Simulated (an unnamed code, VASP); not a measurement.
**Zn4SnN in VASP and in the unnamed code**

File INCAR:

```
SYSTEM = Zn4SnN
PREC = Accurate ; ENCUT = 600
EDIFF = 1E-6 ; ISMEAR = 0
SIGMA = 0.1 ; LREAL = .False.
LASPH = .True. ; NELM = 100
ALGO = Normal ; ISIF = 3
LWAVE = .False. ; LCHARG = .False.
GGA = PE ; IBRION = 2
NSW = 90 ; EDIFFG = -0.04
```

KPOINTS

```
Automatic mesh
0
Gamma
  4 4 4
  0 0 0
```

Contents of POSCAR:

```
Zn4SnN
1.0
    2.7096466100     -4.2793125400      0.0000000000
    2.7096466100      4.2793125400      0.0000000000
    0.0000000000      0.0000000000      4.1052324200
Zn Sn N
4 1 1
Direct
    0.3424525300      0.6575474700      0.0000000000
    0.6575474700      0.3424525300      0.0000000000
    0.5000000000      0.0000000000      0.5000000000
    0.0000000000      0.5000000000      0.5000000000
    0.0000000000      0.0000000000      0.0000000000
    0.5000000000      0.5000000000      0.5000000000
```

Input for the unnamed code:

```yaml
crystal:
  lattice:
    - [2.70964661, -4.27931254, 0.0]
    - [2.70964661, 4.27931254, 0.0]
    - [0.0, 0.0, 4.10523242]
  atoms:
    - { symbol: Zn, position: [0.34245253, 0.65754747, 0.0] }
    - { symbol: Zn, position: [0.65754747, 0.34245253, 0.0] }
    - { symbol: Zn, position: [0.5, 0.0, 0.5] }
    - { symbol: Zn, position: [0.0, 0.5, 0.5] }
    - { symbol: Sn, position: [0.0, 0.0, 0.0] }
    - { symbol: "N", position: [0.5, 0.5, 0.5] }
basis:
  ecutwfc: 420
kpoints:
  mp_grid: { grid: [4, 4, 4] }
hamiltonian:
  xc: pbe
scf:
  occupations: { method: gaussian, width: 0.1 }
  lower_state_search: "off"
output:
  forces: true
  stress: true
  eigenvalues: true
relax:
  adjacent_minimum: "off"
  f_tol: 0.04
  max_steps: 70
  cell: { stress_tol: 0.4 }
```

Change from the starting cell: species swapped into the LaSiNi4 type (Cmmm, No. 65).

Alike in both runs: task relaxation of cell and atoms; functional PBE; k mesh 4 × 4 × 4; occupations gaussian, width 0.1 eV; no spin polarisation.

|  | VASP | unnamed code |
| --- | --- | --- |
| version | VASP 6.6.1 | unnamed code |
| potentials or method | VASP PAW PBE potentials, release 64 (Zn, Sn_d, N) | scalar-relativistic, plane waves, PAW |
| plane-wave cutoff (eV) | 600 | 420 |
| valence electrons in the cell | 67 | 67 |

VASP gave:

* gap on the k mesh at the Fermi level, each at its own relaxed structure (eV): none
* relaxed volume (Å³/atom): 17.73
* relaxed length of the cell vector where the two differ most in proportion (Å): 6.187

Question: Estimate the unnamed code's values.

Answer: gap on the k mesh at the Fermi level, each at its own relaxed structure (eV): none; relaxed volume (Å³/atom): 17.18; relaxed length of the cell vector where the two differ most in proportion (Å): 6.927.

A gap of «none» marks a metal or a gap that the smearing closes.

The k mesh is coarse, so the values compare programs but aren't converged.

Cost of the runs:

|  | VASP | unnamed code |
| --- | --- | --- |
| wall time | not given | 198 s |
| run on | 1 core | 1 thread |
| processor | Intel Xeon 6975P-C (Granite Rapids) | Intel Xeon at 2.7 GHz |
| launch command | `mpirun -np 1 vasp_std > vasp.out` | `dft run input.yaml --threads 1 --pin off --max-ram 2560MiB --backend cpu --events-out ev --progress --plain --runs-dir out` |

Each time is that of a single run on a shared host, so it is rough. The unnamed code's time covers its whole relaxation, of 28 steps. The unnamed code was a development build.
